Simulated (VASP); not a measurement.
Set up this calculation in VASP 6.6.1, as the native input.

```yaml
Task: single point
Functional: PBE
Potentials_or_basis: VASP PAW PBE potentials, release 64 (Ba_sv, Al, O)
Cutoff: 600 eV
k_mesh: 6 × 6 × 2
Occupations: gaussian, width 0.1 eV
Spin: collinear spin, ferromagnetic start
Starting_moments: "[0.0, 0.0, 0.0, 1.0] μB"
Dipole_correction: no
Further_INCAR_settings: ALGO = Normal; EDIFF = 1e-06; NBANDS = 26
```

The structure of Ba2AlO lies in POSCAR:

```
Ba2AlO
1.0
    3.4332333200      0.0000000000      0.0000000000
    0.0000000000      3.4332333200      0.0000000000
    0.0000000000      0.0000000000      7.5295059300
Ba Al O
2 1 1
Direct
    0.0000000000      0.0000000000      0.7604988200
    0.0000000000      0.0000000000      0.2395011800
    0.5000000000      0.5000000000      0.0000000000
    0.5000000000      0.5000000000      0.5000000000
```

One way to write it, as run:

INCAR

```
  PREC = Accurate
  ENCUT = 600
  EDIFF = 1E-6
  ISMEAR = 0
  SIGMA = 0.1
  LREAL = F
  LASPH = T
  NELM = 200
  ALGO = Normal
  ISIF = 2
  LWAVE = F
  LCHARG = F
  ISPIN = 2
  MAGMOM = 0 0 0 1
  LORBIT = 11
  GGA = PE
  NBANDS = 26
  GGA_COMPAT = F
```

KPOINTS

```
regular mesh
0
Gamma
  6 6 2
```

Potentials or basis: VASP PAW PBE potentials, release 64 (Ba_sv, Al, O).

The run is started by

```bash
$ cat potpaw_PBE.64/Ba_sv/POTCAR potpaw_PBE.64/Al/POTCAR potpaw_PBE.64/O/POTCAR > POTCAR
$ mpirun -np 1 vasp_std > vasp.out
```

It gave:

```yaml
Pressure: 14.5 GPa
Largest_force: 4.395 eV/Å
Net_moment: 0.00 μB per cell
Valence_electrons_inside_the_program's_atomic_spheres: Ba 8.17; Al 0.92; O 4.82
```

Caveat: the k points lie up to 0.42 Å⁻¹ apart; forces of over 1 eV/Å act on the atoms, so gaps and moduli don't describe the material at rest.

Wall time 100 s on 1 thread of Intel Xeon 6975P-C, on a shared host, peak memory 0.29 GiB.
